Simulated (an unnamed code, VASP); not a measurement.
# Cd2S: VASP beside the unnamed code

INCAR

```
SYSTEM = Cd2S
  PREC = Accurate
  ENCUT = 600
  EDIFF = 1E-6
  ISMEAR = 0
  SIGMA = 0.1
  LREAL = .False.
  LASPH = .True.
  NELM = 100
  ALGO = Normal
  ISIF = 3
  LWAVE = .False.
  LCHARG = .False.
  GGA = PE
  IBRION = 2
  NSW = 90
  EDIFFG = -0.04
```

File KPOINTS:

```
Automatic mesh
0
Gamma
  4 4 4
  0 0 0
```

File POSCAR:

```
Cd2S
1.0
    5.6096773800      0.0000000000      0.0000000000
    0.0000000000      5.6096773800      0.0000000000
    0.0000000000      0.0000000000      5.6096773800
Cd S
4 2
Direct
    0.2500000000      0.2500000000      0.2500000000
    0.7500000000      0.7500000000      0.2500000000
    0.7500000000      0.2500000000      0.7500000000
    0.2500000000      0.7500000000      0.7500000000
    0.0000000000      0.0000000000      0.0000000000
    0.5000000000      0.5000000000      0.5000000000
```

Input for the unnamed code:

```yaml
crystal:
  lattice:
    - [5.60967738, 0.0, 0.0]
    - [0.0, 5.60967738, 0.0]
    - [0.0, 0.0, 5.60967738]
  atoms:
    - { symbol: Cd, position: [0.25, 0.25, 0.25] }
    - { symbol: Cd, position: [0.75, 0.75, 0.25] }
    - { symbol: Cd, position: [0.75, 0.25, 0.75] }
    - { symbol: Cd, position: [0.25, 0.75, 0.75] }
    - { symbol: S, position: [0.0, 0.0, 0.0] }
    - { symbol: S, position: [0.5, 0.5, 0.5] }
basis:
  ecutwfc: 420
kpoints:
  mp_grid: { grid: [4, 4, 4] }
hamiltonian:
  xc: pbe
scf:
  occupations: { method: gaussian, width: 0.1 }
  lower_state_search: "off"
output:
  forces: true
  stress: true
  eigenvalues: true
relax:
  adjacent_minimum: "off"
  f_tol: 0.04
  max_steps: 70
  cell: { stress_tol: 0.4 }
```

Alike in both runs: task relaxation of cell and atoms; functional PBE; k mesh 4 × 4 × 4; occupations gaussian, width 0.1 eV; no spin polarisation.

```csv
,VASP,unnamed code
version,VASP 6.6.1,unnamed code
potentials or method,"VASP PAW PBE potentials, release 64 (Cd, S), cutoff 600 eV","scalar-relativistic, plane waves, PAW"
valence electrons in the cell,60,92
```

```csv
,VASP,unnamed code,unnamed code less VASP
"gap on the k mesh at the Fermi level, each at its own relaxed structure (eV)",none,none,-
relaxed volume (Å³/atom),35.16,34.04,-1.115
relaxed cell length with the largest relative difference (Å),5.953,5.889,-0.0636
```

A gap of «none» marks a metal or a gap that the smearing closes. VASP's potentials hold 60 valence electrons a cell and the unnamed code's 92, so a difference there can come from the potentials and not from the codes.

Noted on VASP's run: the volume moved by over 15 %.

How long it took:

- unnamed code: 24 s of wall time on 1 thread of an Intel Xeon Platinum 8259CL (Skylake/Cascade Lake), started by `dft run input.yaml --threads 1 --pin off --max-ram 2560MiB --backend cpu --events-out ev --progress --plain --runs-dir out`.

Each run was timed once on a shared host, so it is rough. The unnamed code's time covers its whole relaxation, of 4 steps. The unnamed code was a development build. These times show the scale of the cost.
